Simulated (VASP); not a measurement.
## ZnO: single point with PBE

Crystal: ZnO.

```xyz
4
Lattice="3.2799 0.0000 0.0000 -1.6400 2.8405 0.0000 0.0000 0.0000 5.2940" Properties=species:S:1:pos:R:3 pbc="T T T"
Zn    1.6400    0.9468    2.6503
Zn    0.0000    1.8937    0.0032
O     1.6400    0.9468    4.6572
O     0.0000    1.8937    2.0101
```

- Program: VASP 6.6.1
- Task: single point
- Functional: PBE
- Potentials or basis: VASP PAW PBE potentials, release 64 (Zn, O)
- Cutoff: 600 eV
- k mesh: 3 × 3 × 2
- Occupations: fermi-dirac, width 0.01 eV
- Spin: no spin polarisation
- Dipole correction: no
- Further INCAR settings: ALGO = Normal; EDIFF = 1e-06; NBANDS = 26

- Pressure: 0.9 GPa
- Largest force: 0.018 eV/Å
- Band gap on the k mesh: 0.70 eV

Forces in eV/Å, atoms in the order of the input:
```
Zn   0.000  0.000  0.018
Zn   0.000  0.000  0.018
O    0.000  0.000 -0.018
O    0.000  0.000 -0.018
```

Stress tensor (GPa, compression positive):
```
1.26 0.00 0.00
0.00 1.26 0.00
0.00 0.00 0.10
```

Levels at points of the mesh, in eV from the valence-band top:
```
           k point  band 14  band 15  band 16  band 17  band 18  band 19  band 20  band 21  band 22  band 23
(0.00, 0.00, 0.00)    -0.76    -0.76    -0.08     0.00     0.00     0.70     5.06     8.06    12.68    12.68
(0.00, 0.00, 0.50)    -2.25    -0.37    -0.37    -0.37    -0.37     3.34     3.34     9.88     9.88    12.97
```

Run time: 20 s on 1 thread of Intel Xeon 8259CL (shared host), peak memory 0.17 GiB.

Caveat: the k points lie up to 0.74 Å⁻¹ apart; semilocal functionals underestimate gaps, and a narrow one can read as zero.
